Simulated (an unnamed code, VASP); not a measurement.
## Two plane-wave programs on In3As

The input INCAR:

```
  ALGO = Fast
  EDIFF = 1E-6
  ENCUT = 520
  GGA = PS
  ISIF = 2
  ISMEAR = 0
  LASPH = True
  LCHARG = False
  LREAL = False
  LWAVE = False
  NBANDS = 30
  NELM = 80
  PREC = Accurate
  SIGMA = 0.1
```

KPOINTS

```
k-points
0
Gamma
  10 10 10
```

File POSCAR:

```
In3As
1.0
    4.7156882350      0.0000000000      0.0000000000
    0.0000000000      4.7156882350      0.0000000000
    0.0000000000      0.0000000000      4.7156882350
In As
3 1
Direct
    0.0000000000      0.5000000000      0.5000000000
    0.5000000000      0.0000000000      0.5000000000
    0.5000000000      0.5000000000      0.0000000000
    0.0000000000      0.0000000000      0.0000000000
```

Input for the unnamed code:

```yaml
crystal:
  lattice:
    - [4.715688235, 0.0, 0.0]
    - [0.0, 4.715688235, 0.0]
    - [0.0, 0.0, 4.715688235]
  atoms:
    - { symbol: In, position: [0.0, 0.5, 0.5] }
    - { symbol: In, position: [0.5, 0.0, 0.5] }
    - { symbol: In, position: [0.5, 0.5, 0.0] }
    - { symbol: As, position: [0.0, 0.0, 0.0] }
basis:
  ecutwfc: 420
kpoints:
  mp_grid: { grid: [10, 10, 10] }
hamiltonian:
  xc: pbesol
scf:
  occupations: { method: gaussian, width: 0.1 }
output:
  forces: true
  stress: true
  eigenvalues: true
```

Alike in both runs: task single point; functional PBEsol; k mesh 10 × 10 × 10; occupations gaussian, width 0.1 eV; no spin polarisation.

```csv
,VASP,unnamed code
version,VASP 6.6.1,unnamed code
potentials or method,"VASP PAW PBE potentials, release 64 (In_d, As), cutoff 520 eV","scalar-relativistic, plane waves, PAW"
valence electrons in the cell,44,54
```

VASP gave:

```
gap on the k mesh at the Fermi level (eV) : none
pressure (GPa)                            : -3.7
```

Q: Estimate the unnamed code's values.

A: gap on the k mesh at the Fermi level (eV): none; pressure (GPa): -3.6.

VASP's potentials were made for PBE, not for PBEsol. A gap of «none» marks a metal or a gap that the smearing closes. VASP's potentials hold 44 valence electrons a cell and the unnamed code's 54, so a difference there can come from the potentials and not from the codes.

How long it took:

|  | unnamed code | VASP |
| --- | --- | --- |
| wall time | 12 s | not given |
| run on | 1 thread | 1 core |
| processor | not recorded | Intel Xeon Platinum 8488C (Sapphire Rapids) |
| launch command | `dft run input.yaml --threads 1 --pin off --max-ram 1331MiB --backend cpu --events-out ev --progress --plain --runs-dir out` | `mpirun -np 1 vasp_std > vasp.out` |

Each time is that of a single run on a host shared with other jobs, which can slow it. A time includes anything else that the run computed. The unnamed code was a development build. These times show the scale of the cost.
